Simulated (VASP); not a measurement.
Set up this calculation in VASP 6.6.1, as the native input.

```
Task                   : relaxation of cell and atoms
Functional             : LDA
Potentials or basis    : VASP PAW LDA potentials, release 64 (Rh_pv)
Cutoff                 : 500 eV
k mesh                 : 16 × 16 × 16
Occupations            : fermi-dirac, width 0.1 eV
Spin                   : no spin polarisation
Dipole correction      : no
Further INCAR settings : ALGO = Normal; EDIFF = 1e-07; IBRION = 2; EDIFFG = -0.002; NSW = 100; ISIF = 3
```

The structure of Rh lies in POSCAR:

```
Rh
1.0
    0.0000000000      1.8978500000      1.8978500000
    1.8978500000      0.0000000000      1.8978500000
    1.8978500000      1.8978500000      0.0000000000
Rh
1
Direct
    0.0000000000      0.0000000000      0.0000000000
```

These files were run (other wordings do the same):

INCAR

```
SYSTEM = Rh
PREC = Accurate
ENCUT = 500
EDIFF = 1E-7
ISMEAR = -1
SIGMA = 0.1
LREAL = .False.
LASPH = .True.
NELM = 120
ALGO = Normal
ISIF = 3
LWAVE = .False.
LCHARG = .False.
GGA = CA
IBRION = 2
NSW = 100
EDIFFG = -0.002
GGA_COMPAT = .False.
NELMIN = 4
```

KPOINTS

```
regular mesh
0
Gamma
  16 16 16
  0 0 0
```

Potentials or basis: VASP PAW LDA potentials, release 64 (Rh_pv).

Launch:

```bash
$ cat potpaw_LDA.64/Rh_pv/POTCAR > POTCAR
$ mpirun -np 1 vasp_std > vasp.out
```

Results of the run:

| Property | Result |
| --- | --- |
| Relaxed volume | 13.28 Å³/atom |
| Relaxed cell | a = 2.658 Å, b = 2.658 Å, c = 2.658 Å, α = 60.00°, β = 60.00°, γ = 60.00° |
| Space group after relaxing (to 0.1 Å) | Fm-3m (No. 225) |
| Energy gained by relaxing | 10.6 meV/atom |
| Ionic steps | 7 |
| Pressure after relaxing | 0.0 GPa |
| Band gap on the k mesh | zero (an odd number of electrons rules out a gap without spin polarisation) |

Run time: 61 s on 1 thread of Intel Xeon 8481C, on a shared host, peak memory 0.14 GiB.
